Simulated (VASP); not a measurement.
# Ge (I4_1/amd) in VASP: a series of runs

The runs below take Ge through single point, with r2SCAN.

Everything below comes from runs of VASP 6.6.1. Logs are shortened: lines on timing, memory, paths and dates and some standing lists are left out, and cuts for length are marked.

## Step 1: The cell of the first run

Symmetry: I4_1/amd, No. 141, tetragonal system. Conventional cell: a = 3.900 Å, b = 3.900 Å, c = 5.940 Å, α = 90.00°, β = 90.00°, γ = 90.00°. Ge (site symmetry -4m2) has 4 Ge at 2.45 Å within 3.2 Å.

## Step 2: Single point, r2SCAN (strain -0.025 along x and y, +0.050 along z)

The input, POSCAR:

```
Ge
1.0
    0.0000000000      2.7580507500      2.9702085000
    2.7580507500      0.0000000000      2.9702085000
    2.7580507500      2.7580507500      0.0000000000
Ge
2
Direct
    0.5000000000      0.5000000000      0.5000000000
    0.7500000000      0.7500000000      0.7500000000
```

The input, INCAR.step1:

```
SYSTEM = Ge
PREC = Accurate ; ENCUT = 520
ISMEAR = 0 ; SIGMA = 0.05
LREAL = .False. ; LASPH = .True.
NELM = 80 ; NBANDS = 21
GGA = PE ; ALGO = Normal
EDIFF = 1E-4 ; LWAVE = .True.
LCHARG = .False.
```

The input, INCAR.step2:

```
SYSTEM = Ge
PREC = Accurate ; ENCUT = 520
EDIFF = 1E-7 ; ISMEAR = 0
SIGMA = 0.05 ; LREAL = .False.
LASPH = .True. ; NELM = 80
ALGO = Normal ; ISIF = 2
LWAVE = .False. ; LCHARG = .False.
METAGGA = R2SCAN ; LMIXTAU = .True.
NBANDS = 21 ; ISTART = 1
```

The input, KPOINTS:

```
regular mesh
0
Gamma
  10 10 10
  0 0 0
```

Potentials or basis: VASP PAW PBE potentials, release 64 (Ge_d).

Started as:

```bash
> cat potpaw_PBE.64/Ge_d/POTCAR > POTCAR
> cp INCAR.step1 INCAR
> mpirun -np 1 vasp_std > vasp.out
> cp INCAR.step2 INCAR
> mpirun -np 1 vasp_std > vasp.out
```

OUTCAR:

```text
SYSTEM = Ge
   PREC = Accurate
   ENCUT = 520
   EDIFF = 1E-7
   ISMEAR = 0
   LREAL = .False.
   LASPH = .True.
   NELM = 80
   ISIF = 2
   METAGGA = R2SCAN
   ISTART = 1

 ion  position               nearest neighbor table
   1  0.500  0.500  0.500-   2 2.45   2 2.45   2 2.45   2 2.45
   2  0.750  0.750  0.750-   1 2.45   1 2.45   1 2.45   1 2.45

  LATTYP: Found a body centered tetragonal cell.
 ALAT       =     3.9004727764
 C/A-ratio  =     1.5229992210

  Lattice vectors:

 A1 = (  -2.7580507500,   0.0000000000,   2.9702085000)
 A2 = (   2.7580507500,   0.0000000000,   2.9702085000)
 A3 = (   0.0000000000,   2.7580507500,  -2.9702085000)

Analysis of symmetry for initial positions (statically):
=====================================================================
 Subroutine PRICEL returns:
 Original cell was already a primitive cell.

 Routine SETGRP: Setting up the symmetry group for a
 body centered tetragonal supercell.

 Subroutine GETGRP returns: Found 16 space group operations
 (whereof  8 operations were pure point group operations)
 out of a pool of 16 trial point group operations.

The static configuration has the point symmetry D_2d.
 The point group associated with its full space group is D_4h.

Analysis of symmetry for dynamics (positions and initial velocities):
=====================================================================
 Subroutine PRICEL returns:
 Original cell was already a primitive cell.

 Routine SETGRP: Setting up the symmetry group for a
 body centered tetragonal supercell.

 Subroutine GETGRP returns: Found 16 space group operations
 (whereof  8 operations were pure point group operations)
 out of a pool of 16 trial point group operations.

The dynamic configuration has the point symmetry D_2d.
 The point group associated with its full space group is D_4h.

 Subroutine INISYM returns: Found 16 space group operations
 (whereof  8 operations are pure point group operations),
 and found     1 'primitive' translations

----------------------------------------------------------------------------------------

                                     Primitive cell

  volume of cell :      45.1878

  direct lattice vectors                    reciprocal lattice vectors
     0.000000000  2.758050750  2.970208500    -0.181287455  0.181287455  0.168338351
     2.758050750  0.000000000  2.970208500     0.181287455 -0.181287455  0.168338351
     2.758050750  2.758050750  0.000000000     0.181287455  0.181287455 -0.168338351

[... 81 lines left out ...]
   ENCUT  =  520.0 eV  38.22 Ry    6.18 a.u.   7.54  7.54  7.25*2*pi/ulx,y,z
   NELM   =     80;   NELMIN=  2; NELMDL=  0     # of ELM steps
   EDIFF  = 0.1E-06   stopping-criterion for ELM
   LREAL  =      F    real-space projection
   EDIFFG = 0.1E-05   stopping-criterion for IOM
   NSW    =      0    number of steps for IOM
   IBRION =     -1    ionic relax: 0-MD 1-quasi-New 2-CG
   NFREE  =      0    steps in history (QN), initial steepest desc. (CG)
   ISIF   =      2    stress and relaxation
   ISYM   =      2    0-nonsym 1-usesym 2-fastsym
   POTIM  = 0.5000    time-step for ionic-motion
   TEBEG  =    0.0;   TEEND  =   0.0 temperature during run
   PSTRESS=    0.0 pullay stress
   NELECT =      28.0000    total number of electrons
   NUPDOWN=      -1.0000    fix difference up-down
   EMIN   =  10.00;   EMAX   =-10.00  energy-range for DOS
   EFERMI =   0.00;   METHOD = LEGACY
   ISMEAR =     0;   SIGMA  =   0.05  broadening in eV -4-tet -1-fermi 0-gaus
   EFERMI_NEDOS =   21; number of points for ismear=-14 and -15
   IALGO  =     38    algorithm
   IMIX   =      4    mixing-type and parameters
     AMIX     =   0.40;   BMIX     =  1.00
     AMIX_MAG =   1.60;   BMIX_MAG =  1.00
  volume/ion in A,a.u.               =      22.59       152.47
  Fermi-wavevector in a.u.,A,eV,Ry     =   1.395684  2.637460 26.503240  1.947933
  Thomas-Fermi vector in A             =   2.519112
   LORBIT       =      0    0 simple, 1 ext, 2 COOP (PROOUT), +10 PAW based schemes
   METAGGA = R2SCAN    functional components
   LHFCALC =     F    Hartree Fock is set to
   AEXX    =    0.0000 exact exchange contribution
   IVDW    =     0    specifies the selected vdW correction
   LEPSILON=     F    determine dielectric tensor
   LRPA    =     F    only Hartree local field effects (RPA)
 non-spin polarized calculation
 Gauss-broadening in eV      SIGMA  =   0.05
  energy-cutoff  :      520.00
  volume of cell :       45.19
 maximum number of plane-waves:      1234
   NGX = 15   NGY = 15   NGZ = 15

 number of electron      28.0000026 magnetization

 Free energy of the ion-electron system (eV)
  ---------------------------------------------------
  ext. energy  EPLUGINS =         0.00000000
  ---------------------------------------------------
  free energy    TOTEN  =       -27.69465060 eV

  energy without entropy =      -27.69460467  energy(sigma->0) =      -27.69462764

 E-fermi :   5.0945     XC(G=0): -10.8343

 val. band max:        5.0449036891   @ k =   0.0000   0.0000   0.0000
 cond. band min:       5.1568978683   @ k =   0.5000   0.0000   0.0000
 fundamental gap:      0.1119941792
 Fermi energy:         5.0944898279

 k-point     1 :       0.0000    0.0000    0.0000
  band No.  band energies     occupation
      1     -20.6793      2.00000
      2     -20.6793      2.00000
      3     -20.6606      2.00000
      4     -20.6375      2.00000
      5     -20.6297      2.00000
      6     -20.4383      2.00000
[... 565 lines left out ...]
     20      16.7362      0.00000
     21      17.4649      0.00000

 [... further k-points ...]

------------------------ aborting loop because EDIFF is reached ----------------------------------------

  FORCE on cell =-STRESS in cart. coord.  units (eV):
  Direction    XX          YY          ZZ          XY          YZ          ZX
  --------------------------------------------------------------------------------------
  -------------------------------------------------------------------------------------
  Total        0.8832536      0.8832536     -1.0638018      0.0000000      0.0000000      0.0000000
  in kB       31.3165960     31.3165960    -37.7181034      0.0000000      0.0000000      0.0000000
  external PRESSURE =       8.3050296 kB  Pullay stress =       0.0000000 kB

 VOLUME and BASIS-vectors are now :
 -----------------------------------------------------------------------------
  energy-cutoff  :      520.00
  volume of cell :       45.19
      direct lattice vectors                 reciprocal lattice vectors
     0.000000000  2.758050750  2.970208500    -0.181287455  0.181287455  0.168338351
     2.758050750  0.000000000  2.970208500     0.181287455 -0.181287455  0.168338351
     2.758050750  2.758050750  0.000000000     0.181287455  0.181287455 -0.168338351

 POSITION                                       TOTAL-FORCE (eV/Angst)
 -----------------------------------------------------------------------------------
      2.75805      2.75805      2.97021        -0.000000     -0.000000     -0.000000
      4.13708      4.13708      4.45531         0.000000      0.000000      0.000000
 -----------------------------------------------------------------------------------
    total drift:                                0.000000     -0.000000     -0.000000

  FREE ENERGIE OF THE ION-ELECTRON SYSTEM (eV)
  ---------------------------------------------------
  free  energy   TOTEN  =       -27.6946506047 eV

  energy  without entropy=      -27.6946046667  energy(sigma->0) =      -27.69462764
```

OUTCAR.step1:

```text
SYSTEM = Ge
   PREC = Accurate
   ENCUT = 520
   ISMEAR = 0
   LREAL = .False.
   LASPH = .True.
[... 800 lines left out ...]
      2.75805      2.75805      2.97021         0.000000      0.000000      0.000000
      4.13708      4.13708      4.45531        -0.000000     -0.000000     -0.000000
 -----------------------------------------------------------------------------------
    total drift:                                0.000000     -0.000000      0.000000

  FREE ENERGIE OF THE ION-ELECTRON SYSTEM (eV)
  ---------------------------------------------------
  free  energy   TOTEN  =        -8.9647541904 eV

  energy  without entropy=       -8.9645727497  energy(sigma->0) =       -8.96466347
```

OSZICAR.step1:

```text
N       E                     dE             d eps       ncg     rms          rms(c)
DAV:   1     0.195045484218E+03    0.19505E+03   -0.14742E+04  4801   0.367E+03
DAV:   2     0.194914581957E+02   -0.17555E+03   -0.16999E+03  4299   0.627E+02
DAV:   3    -0.811064506099E+01   -0.27602E+02   -0.27415E+02  4919   0.144E+02
DAV:   4    -0.903722093649E+01   -0.92658E+00   -0.92606E+00  4844   0.311E+01
DAV:   5    -0.905249680731E+01   -0.15276E-01   -0.15275E-01  4889   0.441E+00    0.319E+00
DAV:   6    -0.899369923460E+01    0.58798E-01   -0.22126E-02  4926   0.148E+00    0.189E+00
DAV:   7    -0.896291499417E+01    0.30784E-01   -0.48627E-02  4787   0.200E+00    0.145E-01
DAV:   8    -0.896453908032E+01   -0.16241E-02   -0.58863E-03  4834   0.952E-01    0.445E-02
DAV:   9    -0.896474255750E+01   -0.20348E-03   -0.24455E-04  3988   0.167E-01    0.139E-02
DAV:  10    -0.896475419042E+01   -0.11633E-04   -0.24403E-05  3073   0.548E-02
   1 F= -.89647542E+01 E0= -.89646635E+01  d E =-.181441E-03
```

Run time: 9.3 min. Hardware: 1 thread of Intel Xeon Platinum 8259CL at 2.50GHz (Skylake/Cascade Lake), shared host; peak memory 0.21 GiB.

What came out:

| Item | Value |
| --- | --- |
| Free energy | -27.6947 eV |
| Pressure | 0.8 GPa |
| Band gap on the k mesh | 0.11 eV (least direct gap 0.14 eV) |

Caveat: the cell differs from its parent crystal (strain -0.025 along x and y, +0.050 along z); the stress differs along the axes, from -4 to 3 GPa; the PAW data sets were made with another functional, which shifts forces and pressure a little.

## Step 3: Single point, r2SCAN (strain +0.025 along x and y, -0.050 along z)

The input, POSCAR:

```
Ge
1.0
    0.0000000000      2.8994892500      2.6873315000
    2.8994892500      0.0000000000      2.6873315000
    2.8994892500      2.8994892500      0.0000000000
Ge
2
Direct
    0.5000000000      0.5000000000      0.5000000000
    0.7500000000      0.7500000000      0.7500000000
```

Edit INCAR.step1 of step 2 so:

```diff
@@ -4,3 +4,3 @@
 LREAL = .False. ; LASPH = .True.
-NELM = 80 ; NBANDS = 21
+NELM = 60 ; NBANDS = 21
 GGA = PE ; ALGO = Normal
```

The input, INCAR.step2:

```
SYSTEM = Ge
PREC = Accurate ; ENCUT = 520
EDIFF = 1E-6 ; ISMEAR = 0
SIGMA = 0.05 ; LREAL = .False.
LASPH = .True. ; NELM = 60
ALGO = Normal ; ISIF = 2
LWAVE = .False. ; LCHARG = .False.
METAGGA = R2SCAN ; LMIXTAU = .True.
NBANDS = 21 ; ISTART = 1
```

KPOINTS is that of step 2.

Potentials or basis: VASP PAW PBE potentials, release 64 (Ge_d).

Started as:

```bash
> cat potpaw_PBE.64/Ge_d/POTCAR > POTCAR
> cp INCAR.step1 INCAR
> mpirun -np 1 vasp_std > vasp.out
> cp INCAR.step2 INCAR
> mpirun -np 1 vasp_std > vasp.out
```

Wall time 6.5 min (1 thread of Intel Xeon Platinum 8259CL at 2.50GHz (Skylake/Cascade Lake), shared host); peak memory 0.21 GiB.

Results (log left out):

```yaml
Free_energy: -27.7003 eV
Pressure: 0.8 GPa
Band_gap_on_the_k_mesh: zero (bands 14 and 15 overlap by 0.10 eV)
```

Stress tensor (GPa, compression positive):
```
-0.97  0.00  0.00
 0.00 -0.97  0.00
 0.00  0.00  4.36
```

Levels at points of the mesh, in eV from the Fermi level:
| k point | band 12 | band 13 | band 14 | band 15 | band 16 | band 17 |
| --- | --- | --- | --- | --- | --- | --- |
| (0.00, 0.00, 0.00) | -0.46 | -0.46 | 0.10 | 0.12 | 2.20 | 2.62 |
| (0.50, 0.00, 0.00) | -8.14 | -2.08 | -1.42 | 0.08 | 3.50 | 4.09 |
| (0.50, 0.50, 0.00) | -9.23 | -3.85 | -3.85 | 0.29 | 0.29 | 9.87 |
| (0.50, 0.00, 0.50) | -9.61 | -3.29 | -3.29 | 0.94 | 0.94 | 9.50 |

Caveat: the cell differs from its parent crystal (strain +0.025 along x and y, -0.050 along z); the stress differs along the axes, from -1 to 4 GPa; semilocal functionals underestimate gaps, and a narrow one can read as zero; the PAW data sets were made with another functional, which shifts forces and pressure a little.

## Step 4: Single point, r2SCAN (strain +0.025 along x and y, -0.025 along z)

The input, POSCAR:

```
Ge
1.0
    0.0000000000      2.8994892500      2.7580507500
    2.8994892500      0.0000000000      2.7580507500
    2.8994892500      2.8994892500      0.0000000000
Ge
2
Direct
    0.5000000000      0.5000000000      0.5000000000
    0.7500000000      0.7500000000      0.7500000000
```

The input, INCAR.step1:

```
ALGO     = Normal         # electronic algorithm
EDIFF    = 1E-4           # SCF threshold, eV
ENCUT    = 520            # plane-wave cutoff, eV
GGA      = PE             # functional
ISMEAR   = 0              # smearing method
LASPH    = True           # aspherical terms in the spheres
LCHARG   = False          # write CHGCAR
LREAL    = False          # projectors in reciprocal space
LWAVE    = True           # write WAVECAR
NBANDS   = 21             # bands
NELM     = 80             # most SCF steps
PREC     = Accurate       # precision mode
SIGMA    = 0.05           # smearing width, eV
```

The input, INCAR.step2:

```
ALGO     = Normal         # electronic algorithm
EDIFF    = 1E-7           # SCF threshold, eV
ENCUT    = 520            # plane-wave cutoff, eV
ISIF     = 2              # what is computed and relaxed
ISMEAR   = 0              # smearing method
ISTART   = 1            
LASPH    = True           # aspherical terms in the spheres
LCHARG   = False          # write CHGCAR
LMIXTAU  = True         
LREAL    = False          # projectors in reciprocal space
LWAVE    = False          # write WAVECAR
METAGGA  = R2SCAN         # meta-GGA
NBANDS   = 21             # bands
NELM     = 80             # most SCF steps
PREC     = Accurate       # precision mode
SIGMA    = 0.05           # smearing width, eV
```

The input, KPOINTS:

```
k-points
0
Gamma
  10 10 10
```

Started as:

```bash
> cat potpaw_PBE.64/Ge_d/POTCAR > POTCAR
> cp INCAR.step1 INCAR
> mpirun -np 1 vasp_std > vasp.out
> cp INCAR.step2 INCAR
> mpirun -np 1 vasp_std > vasp.out
```

Run time: 10 min. Hardware: 1 thread of Intel Xeon Platinum 8259CL at 2.50GHz (Skylake/Cascade Lake), shared host; peak memory 0.22 GiB.

It converged, with:

- Free energy: -27.7224 eV
- Pressure: -0.9 GPa
- Band gap on the k mesh: 0.10 eV

Stress tensor (GPa, compression positive):
```
-2.16  0.00  0.00
 0.00 -2.16  0.00
 0.00  0.00  1.50
```

Levels at points of the mesh, in eV from the valence-band top:
| k point | band 11 | band 12 | band 13 | band 14 | band 15 | band 16 | band 17 | band 18 |
| --- | --- | --- | --- | --- | --- | --- | --- | --- |
| (0.00, 0.00, 0.00) | -13.27 | -0.28 | -0.28 | 0.00 | 0.10 | 2.38 | 2.66 | 2.66 |
| (0.50, 0.00, 0.00) | -11.13 | -7.90 | -1.81 | -1.38 | 0.17 | 3.69 | 4.03 | 7.51 |
| (0.50, 0.50, 0.00) | -9.11 | -9.11 | -3.52 | -3.52 | 0.58 | 0.58 | 9.77 | 9.77 |
| (0.50, 0.00, 0.50) | -9.35 | -9.35 | -3.16 | -3.16 | 0.99 | 0.99 | 9.58 | 9.58 |

Caveat: the cell differs from its parent crystal (strain +0.025 along x and y, -0.025 along z); the PAW data sets were made with another functional, which shifts forces and pressure a little.

## Step 5: The runs side by side

```csv
cell,gap on the mesh (eV),pressure (GPa)
"a = 4.053, b = 4.053, c = 3.900 Å, angles 61.2, 61.2, 57.5°, 2 atoms",0.11,0.8
"a = 3.953, b = 3.953, c = 4.100 Å, angles 58.8, 58.8, 62.5°, 2 atoms",none,0.8
"a = 4.002, b = 4.002, c = 4.100 Å, angles 59.2, 59.2, 61.6°, 2 atoms",0.10,-0.9
```

Alike in all rows: task single point; level r2SCAN; potentials or basis VASP PAW PBE potentials, release 64 (Ge_d); no spin polarisation; k mesh 10 × 10 × 10; cutoff (eV) 520; smearing gaussian 0.05 eV.

Caveats: the PAW data sets were made with another functional, which shifts forces and pressure a little; the stress differs along the axes, from -4 to 3 GPa (at least some runs); the stress differs along the axes, from -1 to 4 GPa (at least some runs); semilocal functionals underestimate gaps, and a narrow one can read as zero (at least some runs).

Absolute energies hang on the potentials; compare differences alone.

The gap in the log of VASP goes by the Fermi energy; the results here count the filled bands.